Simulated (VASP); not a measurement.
Crystal: Gd3Ru.

```xyz
4
Lattice="-2.9008 2.9008 2.9008 2.9008 -2.9008 2.9008 2.9008 2.9008 -2.9008" Properties=species:S:1:pos:R:3 pbc="T T T"
Gd    2.9008    0.0000    0.0000
Gd    0.0000    2.9008    0.0000
Gd    0.0000    0.0000    2.9008
Ru    0.0000    0.0000    0.0000
```

The cell was generated, and may not be a known phase.

| Property | Result |
| --- | --- |
| Program | VASP 6.6.1 |
| Task | relaxation of cell and atoms |
| Functional | PBE |
| Potentials or basis | VASP PAW PBE potentials, release 64 (Gd, Ru_pv) |
| Cutoff | 600 eV |
| k mesh | 4 × 4 × 4 |
| Occupations | gaussian, width 0.1 eV |
| Spin | collinear spin, ferromagnetic start |
| Starting moments | [7.0, 7.0, 7.0, 0.0] μB |

At the start: pressure 7.2 GPa; volume 24.41 Å³/atom.

Where does the relaxation end?

Over 3 steps the energy falls by 63.4 meV/atom and the volume is 27.44 Å³/atom (+12.4 %); space group Im-3m (No. 229, to 0.1 Å) before and after; moment 23.40 μB per cell.

The path:
```
step  energy change (eV)  largest force (eV/Å)  pressure (GPa)  volume (Å³)
   1              0.0000                0.0000            7.22        97.64
   2             -0.2292                0.0000           -1.80       114.01
   3             -0.2537                0.0000            0.04       109.77
```

Final structure:
```
Gd Ru
1.0
    -3.01634    3.01634    3.01634
     3.01634   -3.01634    3.01634
     3.01634    3.01634   -3.01634
Gd Ru
3 1
Cartesian
  3.0163 0.0000 0.0000
  0.0000 3.0163 0.0000
  0.0000 0.0000 3.0163
  0.0000 0.0000 0.0000
```

Caveat: the k points lie up to 0.37 Å⁻¹ apart in the final cell; semilocal functionals describe open f shells poorly, which spoils levels, moments and volumes.

Timing: the PBE cell relaxation behind this (4 atoms in its input) took 13 min on one MPI rank of AMD EPYC 9R45 (Zen 5). Command: `mpirun -np 1 vasp_std > vasp.out`. The host was shared with other jobs, which can slow a run.
